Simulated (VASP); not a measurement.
Set up this calculation in VASP 6.6.1, as the native input.

```yaml
Task: relaxation of cell and atoms
Functional: LDA
Potentials_or_basis: VASP PAW LDA potentials, release 64 (Ti_sv, Al)
Cutoff: 600 eV
k_mesh: 12 × 12 × 12
Occupations: fermi-dirac, width 0.15 eV
Spin: no spin polarisation
Dipole_correction: no
Further_INCAR_settings: ALGO = Normal; EDIFF = 1e-06; IBRION = 2; EDIFFG = -0.001; NSW = 80; ISIF = 3
```

The structure of TiAl lies in POSCAR:

```
TiAl
1.0
    2.7676558817      0.0000000000      0.0000000000
    0.0000000000      2.7676558817      0.0000000000
    0.0000000000      0.0000000000      3.9933114970
Ti Al
1 1
Direct
    0.5000000000      0.5000000000      0.5000000000
    0.0000000000      0.0000000000      0.0000000000
```

The input as run:

INCAR

```
  ALGO = Normal
  EDIFF = 1E-6
  EDIFFG = -0.001
  ENCUT = 600
  IBRION = 2
  ISIF = 3
  ISMEAR = -1
  LASPH = T
  LCHARG = F
  LREAL = F
  LWAVE = F
  NELM = 100
  NSW = 80
  PREC = Accurate
  SIGMA = 0.15
```

KPOINTS

```
k-points
0
Gamma
  12 12 12
```

Potentials or basis: VASP PAW LDA potentials, release 64 (Ti_sv, Al).

Launch:

```sh
$ cat potpaw_LDA.64/Ti_sv/POTCAR potpaw_LDA.64/Al/POTCAR > POTCAR
$ mpirun -np 1 vasp_std > vasp.out
```

Results of the run:

```json
{
  "Relaxed volume": "15.35 Å³/atom",
  "Relaxed cell": "a = 2.770 Å, b = 2.770 Å, c = 4.001 Å, α = 90.00°, β = 90.00°, γ = 90.00°",
  "Space group after relaxing (to 0.1 Å)": "P4/mmm (No. 123)",
  "Energy gained by relaxing": "0.1 meV/atom",
  "Ionic steps": "9",
  "Pressure after relaxing": "0.0 GPa",
  "Band gap on the k mesh": "zero (an odd number of electrons rules out a gap without spin polarisation)"
}
```

Wall time 110 s on 1 thread of Intel(R) Xeon(R) 6975P-C (Granite Rapids), with other jobs on the host, peak memory 0.21 GiB.
